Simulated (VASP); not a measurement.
# Cs (P6_3/mmc) in VASP: single point with r2SCAN

Aim: the single point of Cs with r2SCAN.

All numbers are computed with VASP 6.6.1; they aren't measurements. Logs are shortened: lines on timing, memory, paths and dates and some standing lists are left out, and cuts for length are marked.

## 1. The cell of the first run

The structure is hexagonal, space group P6_3/mmc (No. 194). The conventional cell has a = 5.566 Å, b = 5.566 Å, c = 9.258 Å, α = 90.00°, β = 90.00°, γ = 120.00°.

This isn't the form of Cs at room conditions, which is bcc.

## 2. Single point, r2SCAN

POSCAR reads:

```
Cs
1.0
    5.5663060538      0.0000000000      0.0000000000
   -2.7831530269      4.8205624479      0.0000000000
    0.0000000000      0.0000000000      9.2584789600
Cs
2
Direct
    0.3333333333      0.6666666667      0.2500000000
    0.6666666667      0.3333333333      0.7500000000
```

INCAR.step1 reads:

```
SYSTEM = Cs
PREC     = Accurate       ! precision mode
ENCUT    = 520            ! plane-wave cutoff, eV
ISMEAR   = 0              ! smearing method
SIGMA    = 0.15           ! smearing width, eV
LREAL    = .False.        ! projectors in reciprocal space
LASPH    = .True.         ! aspherical terms in the spheres
NELM     = 60             ! most SCF steps
NBANDS   = 16             ! bands
GGA      = PE             ! functional
ALGO     = Normal         ! electronic algorithm
EDIFF    = 1E-4           ! SCF threshold, eV
LWAVE    = .True.         ! write WAVECAR
LCHARG   = .False.        ! write CHGCAR
```

INCAR.step2 reads:

```
SYSTEM = Cs
PREC     = Accurate       ! precision mode
ENCUT    = 520            ! plane-wave cutoff, eV
EDIFF    = 1E-7           ! SCF threshold, eV
ISMEAR   = 0              ! smearing method
SIGMA    = 0.15           ! smearing width, eV
LREAL    = .False.        ! projectors in reciprocal space
LASPH    = .True.         ! aspherical terms in the spheres
NELM     = 60             ! most SCF steps
ALGO     = Normal         ! electronic algorithm
ISIF     = 2              ! what is computed and relaxed
LWAVE    = .False.        ! write WAVECAR
LCHARG   = .False.        ! write CHGCAR
METAGGA  = R2SCAN         ! meta-GGA
LMIXTAU  = .True.       
NBANDS   = 16             ! bands
ISTART   = 1
```

KPOINTS reads:

```
Automatic mesh
0
Gamma
  12 12 6
  0 0 0
```

Potentials or basis: VASP PAW PBE potentials, release 64 (Cs_sv).

The run is started by

```console
$ cat potpaw_PBE.64/Cs_sv/POTCAR > POTCAR
$ cp INCAR.step1 INCAR
$ mpirun -np 1 vasp_std > vasp.out
$ cp INCAR.step2 INCAR
$ mpirun -np 1 vasp_std > vasp.out
```

OUTCAR:

```text
SYSTEM = Cs
   PREC = Accurate
   ENCUT = 520
   EDIFF = 1E-7
   ISMEAR = 0
   LREAL = .False.
   LASPH = .True.
   NELM = 60
   ISIF = 2
   METAGGA = R2SCAN
   ISTART = 1

 ion  position               nearest neighbor table
   1  0.333  0.667  0.250-
   2  0.667  0.333  0.750-

  LATTYP: Found a hexagonal cell.
 ALAT       =     5.5663060538
 C/A-ratio  =     1.6633075635

  Lattice vectors:

 A1 = (   5.5663060538,   0.0000000000,   0.0000000000)
 A2 = (  -2.7831530269,   4.8205624479,   0.0000000000)
 A3 = (   0.0000000000,   0.0000000000,   9.2584789600)

Analysis of symmetry for initial positions (statically):
=====================================================================
 Subroutine PRICEL returns:
 Original cell was already a primitive cell.

 Routine SETGRP: Setting up the symmetry group for a
 hexagonal supercell.

 Subroutine GETGRP returns: Found 24 space group operations
 (whereof 12 operations were pure point group operations)
 out of a pool of 24 trial point group operations.

The static configuration has the point symmetry D_3d.
 The point group associated with its full space group is D_6h.

Analysis of symmetry for dynamics (positions and initial velocities):
=====================================================================
 Subroutine PRICEL returns:
 Original cell was already a primitive cell.

 Routine SETGRP: Setting up the symmetry group for a
 hexagonal supercell.

 Subroutine GETGRP returns: Found 24 space group operations
 (whereof 12 operations were pure point group operations)
 out of a pool of 24 trial point group operations.

The dynamic configuration has the point symmetry D_3d.
 The point group associated with its full space group is D_6h.

 Subroutine INISYM returns: Found 24 space group operations
 (whereof 12 operations are pure point group operations),
 and found     1 'primitive' translations

----------------------------------------------------------------------------------------

                                     Primitive cell

  volume of cell :     248.4302

  direct lattice vectors                    reciprocal lattice vectors
     5.566306054  0.000000000  0.000000000     0.179652357  0.103722336  0.000000000
    -2.783153027  4.820562448  0.000000000     0.000000000  0.207444673  0.000000000
     0.000000000  0.000000000  9.258478960     0.000000000  0.000000000  0.108009102

  length of vectors
     5.566306054  5.566306054  9.258478960     0.207444673  0.207444673  0.108009102

  position of ions in fractional coordinates (direct lattice)
     0.333333333  0.666666667  0.250000000
     0.666666667  0.333333333  0.750000000

  ion indices of the primitive-cell ions
   primitive index   ion index
                 1           1
                 2           2

----------------------------------------------------------------------------------------

 KPOINTS: Automatic mesh

Automatic generation of k-mesh.
 Grid dimensions read from file:
 generate k-points for:   12   12    6

 Generating k-lattice:

  Cartesian coordinates                     Fractional coordinates (reciprocal lattice)
     0.014971030  0.008643528  0.000000000     0.083333333  0.000000000  0.000000000
     0.000000000  0.017287056  0.000000000     0.000000000  0.083333333  0.000000000
     0.000000000  0.000000000  0.018001517     0.000000000  0.000000000  0.166666667

  Length of vectors
     0.017287056  0.017287056  0.018001517

  Shift w.r.t. Gamma in fractional coordinates (k-lattice)
     0.000000000  0.000000000  0.000000000

 Subroutine IBZKPT returns following result:
 ===========================================

 Found     76 irreducible k-points:

 Following reciprocal coordinates:
            Coordinates               Weight
  0.000000  0.000000  0.000000      1.000000
  0.083333  0.000000  0.000000      6.000000
  0.166667  0.000000  0.000000      6.000000
  0.250000 -0.000000  0.000000      6.000000
  0.333333  0.000000  0.000000      6.000000
  0.416667  0.000000  0.000000      6.000000
[... 16 lines left out ...]
  0.250000 -0.000000  0.166667     12.000000
  0.333333  0.000000  0.166667     12.000000
 [... further k-points ...]
   k-points           NKPTS =     76   k-points in BZ     NKDIM =     76   number of bands    NBANDS=     16
   number of dos      NEDOS =    301   number of ions     NIONS =      2
   total plane-waves  NPLWV = 123480
   dimension x,y,z NGX =    42 NGY =   42 NGZ =   70
   dimension x,y,z NGXF=    84 NGYF=   84 NGZF=  140
   ions per type =               2
   NGX,Y,Z   is equivalent  to a cutoff of  12.54, 12.54, 12.57 a.u.
   NGXF,Y,Z  is equivalent  to a cutoff of  25.09, 25.09, 25.14 a.u.
 SYSTEM =  Cs
   PREC   = accura    normal or accurate (medium, high low for compatibility)
   ISTART =      1    job   : 0-new  1-cont  2-samecut
   ICHARG =      0    charge: 1-file 2-atom 10-const
   ISPIN  =      1    spin polarized calculation?
   LNONCOLLINEAR =      F non collinear calculations
   LSORBIT =      F    spin-orbit coupling
   LASPH  =      T    aspherical Exc in radial PAW
   ENCUT  =  520.0 eV  38.22 Ry    6.18 a.u.  10.35 10.35 17.21*2*pi/ulx,y,z
   NELM   =     60;   NELMIN=  2; NELMDL=  0     # of ELM steps
   EDIFF  = 0.1E-06   stopping-criterion for ELM
   LREAL  =      F    real-space projection
   EDIFFG = 0.1E-05   stopping-criterion for IOM
   NSW    =      0    number of steps for IOM
   IBRION =     -1    ionic relax: 0-MD 1-quasi-New 2-CG
   NFREE  =      0    steps in history (QN), initial steepest desc. (CG)
   ISIF   =      2    stress and relaxation
   ISYM   =      2    0-nonsym 1-usesym 2-fastsym
   POTIM  = 0.5000    time-step for ionic-motion
   TEBEG  =    0.0;   TEEND  =   0.0 temperature during run
   PSTRESS=    0.0 pullay stress
   NELECT =      18.0000    total number of electrons
   NUPDOWN=      -1.0000    fix difference up-down
   EMIN   =  10.00;   EMAX   =-10.00  energy-range for DOS
   EFERMI =   0.00;   METHOD = LEGACY
   ISMEAR =     0;   SIGMA  =   0.15  broadening in eV -4-tet -1-fermi 0-gaus
   EFERMI_NEDOS =   21; number of points for ismear=-14 and -15
   IALGO  =     38    algorithm
   IMIX   =      4    mixing-type and parameters
     AMIX     =   0.40;   BMIX     =  1.00
     AMIX_MAG =   1.60;   BMIX_MAG =  1.00
  volume/ion in A,a.u.               =     124.22       838.24
  Fermi-wavevector in a.u.,A,eV,Ry     =   0.682492  1.289723  6.337529  0.465795
  Thomas-Fermi vector in A             =   1.761581
   LORBIT       =      0    0 simple, 1 ext, 2 COOP (PROOUT), +10 PAW based schemes
   METAGGA = R2SCAN    functional components
   LHFCALC =     F    Hartree Fock is set to
   AEXX    =    0.0000 exact exchange contribution
   IVDW    =     0    specifies the selected vdW correction
   LEPSILON=     F    determine dielectric tensor
   LRPA    =     F    only Hartree local field effects (RPA)
 non-spin polarized calculation
 Gauss-broadening in eV      SIGMA  =   0.15
  energy-cutoff  :      520.00
  volume of cell :      248.43
 maximum number of plane-waves:      6723
 NGX is ok and might be reduce to    42

 number of electron      18.0000000 magnetization

 Free energy of the ion-electron system (eV)
  ---------------------------------------------------
  ext. energy  EPLUGINS =         0.00000000
  ---------------------------------------------------
  free energy    TOTEN  =       -50.04637568 eV

  energy without entropy =      -50.02036409  energy(sigma->0) =      -50.03336988

 E-fermi :   0.3571     XC(G=0):  -5.4416

 val. band max:        0.3383797709   @ k =   0.4167   0.0833   0.1667
 cond. band min:       0.3645560923   @ k =   0.3333   0.1667   0.3333
 fundamental gap:      0.0261763213
 Fermi energy:         0.3571148845

 k-point     1 :       0.0000    0.0000    0.0000
  band No.  band energies     occupation
      1     -24.4782      2.00000
      2     -24.4739      2.00000
      3     -10.9577      2.00000
      4     -10.8680      2.00000
      5     -10.8680      2.00000
      6     -10.8551      2.00000
[... 8 lines left out ...]
     15       3.3236      0.00000
     16       3.3236      0.00000

 k-point     2 :       0.0833    0.0000    0.0000
  band No.  band energies     occupation
      1     -24.4779      2.00000
      2     -24.4737      2.00000
      3     -10.9553      2.00000
      4     -10.8738      2.00000
      5     -10.8698      2.00000
      6     -10.8611      2.00000
[... 8 lines left out ...]
     15       3.1781      0.00000
     16       3.3882      0.00000

 k-point     3 :       0.1667    0.0000    0.0000
  band No.  band energies     occupation
      1     -24.4771      2.00000
      2     -24.4733      2.00000
      3     -10.9484      2.00000
      4     -10.8898      2.00000
      5     -10.8773      2.00000
      6     -10.8746      2.00000
[... 8 lines left out ...]
     15       3.2283      0.00000
     16       3.2879      0.00000

 k-point     4 :       0.2500   -0.0000    0.0000
  band No.  band energies     occupation
      1     -24.4759      2.00000
      2     -24.4727      2.00000
      3     -10.9381      2.00000
      4     -10.9117      2.00000
      5     -10.8987      2.00000
      6     -10.8809      2.00000
[... 8 lines left out ...]
     15       3.2392      0.00000
     16       3.4983      0.00000

 k-point     5 :       0.3333    0.0000    0.0000
  band No.  band energies     occupation
      1     -24.4747      2.00000
      2     -24.4722      2.00000
      3     -10.9338      2.00000
      4     -10.9262      2.00000
      5     -10.9196      2.00000
      6     -10.8870      2.00000
[... 8 lines left out ...]
     15       3.0769      0.00000
     16       3.7753      0.00000

 k-point     6 :       0.4167    0.0000    0.0000
  band No.  band energies     occupation
      1     -24.4737      2.00000
      2     -24.4720      2.00000
      3     -10.9500      2.00000
      4     -10.9346      2.00000
      5     -10.9154      2.00000
      6     -10.8914      2.00000
[... 8 lines left out ...]
     15       2.9744      0.00000
     16       4.0012      0.00000
[... 267 lines left out ...]
 k-point    21 :       0.0833    0.0000    0.1667
  band No.  band energies     occupation
      1     -24.4776      2.00000
      2     -24.4740      2.00000
      3     -10.9489      2.00000
      4     -10.8728      2.00000
      5     -10.8689      2.00000
      6     -10.8660      2.00000
[... 8 lines left out ...]
     15       3.1128      0.00000
     16       3.3092      0.00000

 k-point    22 :       0.1667    0.0000    0.1667
  band No.  band energies     occupation
      1     -24.4768      2.00000
      2     -24.4735      2.00000
      3     -10.9434      2.00000
      4     -10.8882      2.00000
      5     -10.8809      2.00000
      6     -10.8735      2.00000
[... 8 lines left out ...]
     15       3.1853      0.00000
     16       3.3927      0.00000

 k-point    23 :       0.2500   -0.0000    0.1667
  band No.  band energies     occupation
      1     -24.4757      2.00000
      2     -24.4729      2.00000
      3     -10.9368      2.00000
      4     -10.9081      2.00000
      5     -10.9014      2.00000
      6     -10.8796      2.00000
[... 8 lines left out ...]
     15       3.2348      0.00000
     16       3.4975      0.00000

 k-point    24 :       0.3333    0.0000    0.1667
  band No.  band energies     occupation
      1     -24.4746      2.00000
      2     -24.4724      2.00000
      3     -10.9403      2.00000
      4     -10.9246      2.00000
      5     -10.9135      2.00000
      6     -10.8856      2.00000
[... 8 lines left out ...]
     15       3.1161      0.00000
     16       3.7164      0.00000

 [... further k-points ...]

------------------------ aborting loop because EDIFF is reached ----------------------------------------

  FORCE on cell =-STRESS in cart. coord.  units (eV):
  Direction    XX          YY          ZZ          XY          YZ          ZX
  --------------------------------------------------------------------------------------
  -------------------------------------------------------------------------------------
  Total        0.0295423      0.0295423     -0.0541964      0.0000000      0.0000000      0.0000000
  in kB        0.1905243      0.1905243     -0.3495239      0.0000000      0.0000000      0.0000000
  external PRESSURE =       0.0105082 kB  Pullay stress =       0.0000000 kB

 VOLUME and BASIS-vectors are now :
 -----------------------------------------------------------------------------
  energy-cutoff  :      520.00
  volume of cell :      248.43
      direct lattice vectors                 reciprocal lattice vectors
     5.566306054  0.000000000  0.000000000     0.179652357  0.103722336  0.000000000
    -2.783153027  4.820562448  0.000000000     0.000000000  0.207444673  0.000000000
     0.000000000  0.000000000  9.258478960     0.000000000  0.000000000  0.108009102

 POSITION                                       TOTAL-FORCE (eV/Angst)
 -----------------------------------------------------------------------------------
     -0.00000      3.21371      2.31462         0.000000      0.000000      0.000000
      2.78315      1.60685      6.94386        -0.000000      0.000000      0.000000
 -----------------------------------------------------------------------------------
    total drift:                               -0.000000      0.000000     -0.000000

  FREE ENERGIE OF THE ION-ELECTRON SYSTEM (eV)
  ---------------------------------------------------
  free  energy   TOTEN  =       -50.0463756756 eV

  energy  without entropy=      -50.0203640905  energy(sigma->0) =      -50.03336988
```

Run time: 32 min. Hardware: 1 thread of Intel Xeon (Emerald Rapids), shared host; peak memory 0.52 GiB.

What came out:

| Quantity | Value |
| --- | --- |
| Free energy | -50.0464 eV |
| Pressure | 0.0 GPa |
| Band gap on the k mesh | zero (bands 9 and 10 overlap by 1.90 eV) |

Caveat: the PAW data sets were made with another functional, which shifts forces and pressure a little; spin-orbit coupling is left out, which moves the levels of the heavy elements.

The gap in the log of VASP goes by the Fermi energy; the results here count the filled bands.